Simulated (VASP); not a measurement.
# ScAl2As3 (P4/mmm) in VASP: a series of runs

Runs on ScAl2As3. Level: PBE. Tasks: relaxation of cell and atoms, single point.

Everything below comes from runs of VASP 6.6.1. Logs are shortened: lines on timing, memory, paths and dates and some standing lists are left out, and cuts for length are marked.

### Step 1. The cell of the first run

Symmetry: P4/mmm, No. 123, tetragonal system. Conventional cell: a = 5.341 Å, b = 5.341 Å, c = 4.226 Å, α = 90.00°, β = 90.00°, γ = 90.00°. Sc (site symmetry 4/mmm) has 4 Al at 2.67 Å and 8 As at 3.41 Å within 3.5 Å. Within 2.8 Å of Al (site symmetry mmm) lie 4 As at 2.11 to 2.67 Å and 2 Sc at 2.67 Å. Within 2.8 Å of As (site symmetry mmm) lie 2 Al at 2.11 Å. Within 3.5 Å of As (site symmetry 4/mmm) lie 4 Al at 2.67 Å and 8 As at 3.41 Å.

The cell was generated, and may not be a known phase.

### Step 2. Relaxation of cell and atoms, PBE

File INCAR:

```
SYSTEM = ScAl2As3
ALGO = Normal
EDIFF = 1E-7
EDIFFG = -0.08
ENCUT = 500
GGA = PE
GGA_COMPAT = .False.
IBRION = 2
ISIF = 3
ISMEAR = 0
LASPH = .True.
LCHARG = .False.
LREAL = .False.
LWAVE = .False.
NELM = 120
NELMIN = 4
NSW = 36
PREC = Accurate
SIGMA = 0.2
```

File KPOINTS:

```
k-points
0
Gamma
  3 3 4
  0 0 0
```

File POSCAR:

```
ScAl2As3
1.0
    5.3409583900      0.0000000000      0.0000000000
    0.0000000000      5.3409583900      0.0000000000
    0.0000000000      0.0000000000      4.2256398800
Sc Al As
1 2 3
Direct
    0.0000000000      0.0000000000      0.5000000000
    0.0000000000      0.5000000000      0.5000000000
    0.5000000000      0.0000000000      0.5000000000
    0.0000000000      0.5000000000      0.0000000000
    0.5000000000      0.0000000000      0.0000000000
    0.5000000000      0.5000000000      0.5000000000
```

Potentials or basis: VASP PAW PBE potentials, release 64 (Sc_sv, Al, As).

Started as:

```
> cat potpaw_PBE.64/Sc_sv/POTCAR potpaw_PBE.64/Al/POTCAR potpaw_PBE.64/As/POTCAR > POTCAR
> mpirun -np 1 vasp_std > vasp.out
```

OUTCAR:

```text
SYSTEM = ScAl2As3
   EDIFF = 1E-7
   EDIFFG = -0.08
   ENCUT = 500
   GGA = PE
   IBRION = 2
   ISIF = 3
   ISMEAR = 0
   LASPH = .True.
   LREAL = .False.
   NELM = 120
   NELMIN = 4
   NSW = 36
   PREC = Accurate

 ion  position               nearest neighbor table
   1  0.000  0.000  0.500-   2 2.67   3 2.67   2 2.67   3 2.67
   2  0.000  0.500  0.500-   4 2.11   4 2.11   6 2.67   1 2.67   1 2.67   6 2.67
   3  0.500  0.000  0.500-   5 2.11   5 2.11   6 2.67   1 2.67   6 2.67   1 2.67
   4  0.000  0.500  0.000-   2 2.11   2 2.11
   5  0.500  0.000  0.000-   3 2.11   3 2.11
   6  0.500  0.500  0.500-   2 2.67   3 2.67   3 2.67   2 2.67

  LATTYP: Found a simple tetragonal cell.
 ALAT       =     5.3409583900
 C/A-ratio  =     0.7911763342

  Lattice vectors:

 A1 = (   5.3409583900,   0.0000000000,   0.0000000000)
 A2 = (   0.0000000000,   5.3409583900,   0.0000000000)
 A3 = (   0.0000000000,   0.0000000000,   4.2256398800)

Analysis of symmetry for initial positions (statically):
=====================================================================
 Subroutine PRICEL returns:
 Original cell was already a primitive cell.

 Routine SETGRP: Setting up the symmetry group for a
 simple tetragonal supercell.

 Subroutine GETGRP returns: Found 16 space group operations
 (whereof 16 operations were pure point group operations)
 out of a pool of 16 trial point group operations.

The static configuration has the point symmetry D_4h.

Analysis of symmetry for dynamics (positions and initial velocities):
=====================================================================
 Subroutine PRICEL returns:
 Original cell was already a primitive cell.

 Routine SETGRP: Setting up the symmetry group for a
 simple tetragonal supercell.

 Subroutine GETGRP returns: Found 16 space group operations
 (whereof 16 operations were pure point group operations)
 out of a pool of 16 trial point group operations.

The dynamic configuration has the point symmetry D_4h.

 Subroutine INISYM returns: Found 16 space group operations
 (whereof 16 operations are pure point group operations),
 and found     1 'primitive' translations

----------------------------------------------------------------------------------------

                                     Primitive cell

  volume of cell :     120.5399

  direct lattice vectors                    reciprocal lattice vectors
     5.340958390  0.000000000  0.000000000     0.187232314  0.000000000  0.000000000
     0.000000000  5.340958390  0.000000000     0.000000000  0.187232314  0.000000000
     0.000000000  0.000000000  4.225639880     0.000000000  0.000000000  0.236650550

  length of vectors
     5.340958390  5.340958390  4.225639880     0.187232314  0.187232314  0.236650550

  position of ions in fractional coordinates (direct lattice)
     0.000000000  0.000000000  0.500000000
     0.000000000  0.500000000  0.500000000
     0.500000000  0.000000000  0.500000000
     0.000000000  0.500000000  0.000000000
     0.500000000  0.000000000  0.000000000
     0.500000000  0.500000000  0.500000000

  ion indices of the primitive-cell ions
   primitive index   ion index
                 1           1
                 2           2
                 3           3
                 4           4
                 5           5
                 6           6

----------------------------------------------------------------------------------------

 KPOINTS: k-points

Automatic generation of k-mesh.
 Grid dimensions read from file:
 generate k-points for:    3    3    4

 Generating k-lattice:

  Cartesian coordinates                     Fractional coordinates (reciprocal lattice)
     0.062410771  0.000000000  0.000000000     0.333333333  0.000000000  0.000000000
     0.000000000  0.062410771  0.000000000     0.000000000  0.333333333  0.000000000
     0.000000000  0.000000000  0.059162637     0.000000000  0.000000000  0.250000000

  Length of vectors
     0.062410771  0.062410771  0.059162637

  Shift w.r.t. Gamma in fractional coordinates (k-lattice)
     0.000000000  0.000000000  0.000000000

 Subroutine IBZKPT returns following result:
 ===========================================

 Found      9 irreducible k-points:

 Following reciprocal coordinates:
            Coordinates               Weight
  0.000000  0.000000  0.000000      1.000000
  0.333333  0.000000  0.000000      4.000000
  0.333333  0.333333  0.000000      4.000000
  0.000000  0.000000  0.250000      2.000000
  0.333333  0.000000  0.250000      8.000000
  0.333333  0.333333  0.250000      8.000000
  0.000000  0.000000  0.500000      1.000000
  0.333333  0.000000  0.500000      4.000000
  0.333333  0.333333  0.500000      4.000000
   k-points           NKPTS =      9   k-points in BZ     NKDIM =      9   number of bands    NBANDS=     20
   number of dos      NEDOS =    301   number of ions     NIONS =      6
   total plane-waves  NPLWV =  51200
   dimension x,y,z NGX =    40 NGY =   40 NGZ =   32
   dimension x,y,z NGXF=    80 NGYF=   80 NGZF=   64
   ions per type =               1   2   3
   NGX,Y,Z   is equivalent  to a cutoff of  12.45, 12.45, 12.59 a.u.
   NGXF,Y,Z  is equivalent  to a cutoff of  24.90, 24.90, 25.18 a.u.
 SYSTEM =  ScAl2As3
   PREC   = accura    normal or accurate (medium, high low for compatibility)
   ISTART =      0    job   : 0-new  1-cont  2-samecut
   ICHARG =      2    charge: 1-file 2-atom 10-const
   ISPIN  =      1    spin polarized calculation?
   LNONCOLLINEAR =      F non collinear calculations
   LSORBIT =      F    spin-orbit coupling
   LASPH  =      T    aspherical Exc in radial PAW
   ENCUT  =  500.0 eV  36.75 Ry    6.06 a.u.   9.74  9.74  7.70*2*pi/ulx,y,z
   NELM   =    120;   NELMIN=  4; NELMDL= -5     # of ELM steps
   EDIFF  = 0.1E-06   stopping-criterion for ELM
   LREAL  =      F    real-space projection
   EDIFFG = -.8E-01   stopping-criterion for IOM
   NSW    =     36    number of steps for IOM
   IBRION =      2    ionic relax: 0-MD 1-quasi-New 2-CG
   NFREE  =      1    steps in history (QN), initial steepest desc. (CG)
   ISIF   =      3    stress and relaxation
   ISYM   =      2    0-nonsym 1-usesym 2-fastsym
   POTIM  = 0.5000    time-step for ionic-motion
   TEBEG  =    0.0;   TEEND  =   0.0 temperature during run
   PSTRESS=    0.0 pullay stress
   NELECT =      32.0000    total number of electrons
   NUPDOWN=      -1.0000    fix difference up-down
   EMIN   =  10.00;   EMAX   =-10.00  energy-range for DOS
   EFERMI =   0.00;   METHOD = LEGACY
   ISMEAR =     0;   SIGMA  =   0.20  broadening in eV -4-tet -1-fermi 0-gaus
   EFERMI_NEDOS =   21; number of points for ismear=-14 and -15
   IALGO  =     38    algorithm
   IMIX   =      4    mixing-type and parameters
     AMIX     =   0.40;   BMIX     =  1.00
     AMIX_MAG =   1.60;   BMIX_MAG =  1.00
  volume/ion in A,a.u.               =      20.09       135.57
  Fermi-wavevector in a.u.,A,eV,Ry     =   1.052159  1.988291 15.062162  1.107038
  Thomas-Fermi vector in A             =   2.187230
   LORBIT       =      0    0 simple, 1 ext, 2 COOP (PROOUT), +10 PAW based schemes
   GGA     = PE    functional components
   LHFCALC =     F    Hartree Fock is set to
   AEXX    =    0.0000 exact exchange contribution
   IVDW    =     0    specifies the selected vdW correction
   LEPSILON=     F    determine dielectric tensor
   LRPA    =     F    only Hartree local field effects (RPA)
 conjugate gradient relaxation of ions
 non-spin polarized calculation
 Gauss-broadening in eV      SIGMA  =   0.20
  energy-cutoff  :      500.00
  volume of cell :      120.54
 maximum number of plane-waves:      3074
 NGX is ok and might be reduce to    40

--------------------------------------- Ionic step        1  -------------------------------------------

 number of electron      32.0000010 magnetization

 Free energy of the ion-electron system (eV)
  ---------------------------------------------------
  ext. energy  EPLUGINS =         0.00000000
  ---------------------------------------------------
  free energy    TOTEN  =       -23.23912952 eV

  energy without entropy =      -23.14129336  energy(sigma->0) =      -23.19021144

 E-fermi :   5.5474     XC(G=0):  -9.9444

 val. band max:        5.5048085315   @ k =   0.0000   0.0000   0.0000
 cond. band min:       5.5854273158   @ k =   0.3333   0.3333   0.0000
 fundamental gap:      0.0806187842
 Fermi energy:         5.5473861876

 k-point     1 :       0.0000    0.0000    0.0000
  band No.  band energies     occupation
      1     -44.5330      2.00000
      2     -23.2416      2.00000
      3     -23.1810      2.00000
      4     -23.1810      2.00000
      5      -7.7282      2.00000
      6      -6.0161      2.00000
[... 12 lines left out ...]
     19       6.3414      0.00000
     20       6.3424      0.00000
[... 284 lines left out ...]
 POSITION                                       TOTAL-FORCE (eV/Angst)
 -----------------------------------------------------------------------------------
      0.00000     -0.00000      2.40348         0.000000     -0.000000      0.000000
      0.00000      2.72580      2.40348         0.000000     -0.000000      0.000000
      2.72580     -0.00000      2.40348         0.000000      0.000000      0.000000
      0.00000      2.72580     -0.00000         0.000000      0.000000      0.000000
      2.72580      0.00000      0.00000         0.000000     -0.000000      0.000000
      2.72580      2.72580      2.40348         0.000000      0.000000      0.000000
 -----------------------------------------------------------------------------------
    total drift:                                0.000000      0.000000      0.000000

  FREE ENERGIE OF THE ION-ELECTRON SYSTEM (eV)
  ---------------------------------------------------
  free  energy   TOTEN  =       -25.0168904015 eV

  energy  without entropy=      -24.8801479560  energy(sigma->0) =      -24.94851918

--------------------------------------- Ionic step        4  -------------------------------------------

 number of electron      31.9999997 magnetization

 Free energy of the ion-electron system (eV)
  ---------------------------------------------------
  ext. energy  EPLUGINS =         0.00000000
  ---------------------------------------------------
  free energy    TOTEN  =       -25.01685472 eV

  energy without entropy =      -24.87934251  energy(sigma->0) =      -24.94809862

 E-fermi :   4.0325     XC(G=0):  -9.2695

 val. band max:        4.0299016642   @ k =   0.0000   0.0000   0.2500
 cond. band min:       4.0635096679   @ k =   0.3333   0.0000   0.2500
 fundamental gap:      0.0336080037
 Fermi energy:         4.0324890922

 k-point     1 :       0.0000    0.0000    0.0000
  band No.  band energies     occupation
      1     -46.0779      2.00000
      2     -24.8667      2.00000
      3     -24.6593      2.00000
      4     -24.6593      2.00000
      5      -8.1008      2.00000
      6      -6.4630      2.00000
[... 12 lines left out ...]
     19       4.6048      0.00005
     20       4.6949      0.00000
[... 204 lines left out ...]
 POSITION                                       TOTAL-FORCE (eV/Angst)
 -----------------------------------------------------------------------------------
      0.00000     -0.00000      2.40930         0.000000     -0.000000      0.000000
      0.00000      2.72690      2.40930         0.000000     -0.000000      0.000000
      2.72690     -0.00000      2.40930         0.000000      0.000000      0.000000
      0.00000      2.72690     -0.00000         0.000000      0.000000      0.000000
      2.72690      0.00000      0.00000         0.000000      0.000000      0.000000
      2.72690      2.72690      2.40930         0.000000      0.000000      0.000000
 -----------------------------------------------------------------------------------
    total drift:                               -0.000000      0.000000      0.000000

  FREE ENERGIE OF THE ION-ELECTRON SYSTEM (eV)
  ---------------------------------------------------
  free  energy   TOTEN  =       -25.0168547193 eV

  energy  without entropy=      -24.8793425136  energy(sigma->0) =      -24.94809862

 reached required accuracy - stopping structural energy minimisation
```

Wall time 3.2 min (1 thread of Intel Xeon 8481C, shared host); peak memory 0.23 GiB.

Results:

| Item | Value |
| --- | --- |
| Free energy | -25.0169 eV |
| Relaxed volume | 23.89 Å³/atom |
| Relaxed cell | a = 5.454 Å, b = 5.454 Å, c = 4.819 Å, α = 90.00°, β = 90.00°, γ = 90.00° |
| Space group after relaxing (to 0.1 Å) | P4/mmm (No. 123) |
| Energy gained by relaxing | 296.3 meV/atom |
| Ionic steps | 4 |
| Pressure after relaxing | 0.2 GPa |
| Band gap on the k mesh | zero (bands 16 and 17 overlap by 0.42 eV) |

Stress tensor (GPa, compression positive):
```
 0.52  0.00  0.00
 0.00  0.52  0.00
 0.00  0.00 -0.37
```

Step by step:
```tsv
step	energy change (eV)	largest force (eV/Å)	pressure (GPa)	volume (Å³)
1	0.0000	0.0000	17.84	120.54
2	-1.2833	0.0000	-4.84	162.03
3	-1.7778	0.0000	0.40	142.86
4	-1.7777	0.0000	0.22	143.32
```

Final structure:
```yaml
crystal:
  lattice:
    - [5.45381, 0.00000, 0.00000]
    - [0.00000, 5.45381, 0.00000]
    - [0.00000, 0.00000, 4.81859]
  atoms:
    - { symbol: Sc, position: [0.00000, 0.00000, 0.50000] }
    - { symbol: Al, position: [0.00000, 0.50000, 0.50000] }
    - { symbol: Al, position: [0.50000, 0.00000, 0.50000] }
    - { symbol: As, position: [0.00000, 0.50000, 0.00000] }
    - { symbol: As, position: [0.50000, 0.00000, 0.00000] }
    - { symbol: As, position: [0.50000, 0.50000, 0.50000] }
```

Caveat: the k points lie up to 0.38 Å⁻¹ apart in the final cell; the volume moved by over 15 % at a fixed basis, so the end points are rough; semilocal functionals underestimate gaps, and a narrow one can read as zero.

### Step 3. Single point, PBE

This run uses another cell than the first one, of 27.08 Å³/atom.

File INCAR:

```
SYSTEM = ScAl2As3
PREC     = Accurate       ! precision mode
ENCUT    = 500            ! plane-wave cutoff, eV
EDIFF    = 1E-6           ! SCF threshold, eV
ISMEAR   = 0              ! smearing method
SIGMA    = 0.2            ! smearing width, eV
LREAL    = .False.        ! projectors in reciprocal space
LASPH    = .True.         ! aspherical terms in the spheres
NELM     = 120            ! most SCF steps
ALGO     = Normal         ! electronic algorithm
ISIF     = 2              ! what is computed and relaxed
LWAVE    = .False.        ! write WAVECAR
LCHARG   = .True.         ! write CHGCAR
GGA      = PE             ! functional
LELF     = .True.         ! ELF
LVHAR    = .True.       
NBANDS   = 25             ! bands
GGA_COMPAT= .False.
```

File KPOINTS:

```
regular mesh
0
Gamma
  4 4 3
  0 0 0
```

File POSCAR:

```
ScAl2As3
1.0
    4.6437363178      0.0000000000      0.0000000000
    0.0000000000      4.6437363178      0.0000000000
    0.0000000000      0.0000000000      7.5333372331
Sc Al As
1 2 3
Direct
    0.5000000000      0.5000000000      0.0000000000
    0.0000000000      0.5000000000      0.5000000000
    0.5000000000      0.0000000000      0.5000000000
    0.0000000000      0.0000000000      0.8373789472
    0.0000000000      0.0000000000      0.1626210528
    0.0000000000      0.0000000000      0.5000000000
```

Potentials or basis: VASP PAW PBE potentials, release 64 (Sc_sv, Al, As).

Started as:

```
> cat potpaw_PBE.64/Sc_sv/POTCAR potpaw_PBE.64/Al/POTCAR potpaw_PBE.64/As/POTCAR > POTCAR
> mpirun -np 1 vasp_std > vasp.out
```

Wall time 62 s (1 thread of Intel Xeon (Emerald Rapids), shared host); peak memory 0.27 GiB.

Results (log left out):

* Free energy: -23.6809 eV
* Pressure: 0.4 GPa
* Largest force: 0.016 eV/Å
* Band gap on the k mesh: zero (bands 16 and 17 overlap by 1.11 eV)

Forces on the atoms (eV/Å):
```
Sc   0.000  0.000  0.000
Al   0.000  0.000  0.000
Al   0.000  0.000  0.000
As   0.000  0.000 -0.016
As   0.000  0.000  0.016
As   0.000  0.000  0.000
```

Stress tensor (GPa, compression positive):
```
0.37 0.00 0.00
0.00 0.37 0.00
0.00 0.00 0.55
```

Levels at points of the mesh, in eV from the Fermi level:
```
           k point  band 14  band 15  band 16  band 17  band 18  band 19
(0.00, 0.00, 0.00)    -1.67    -1.67    -0.81    -0.81    -0.03     0.43
(0.50, 0.00, 0.00)    -2.00    -1.98    -0.15     0.14     0.35     0.55
(0.50, 0.50, 0.00)    -2.35    -2.31    -2.20     0.82     0.85     0.92
```

The gap in the log of VASP goes by the Fermi energy; the results here count the filled bands.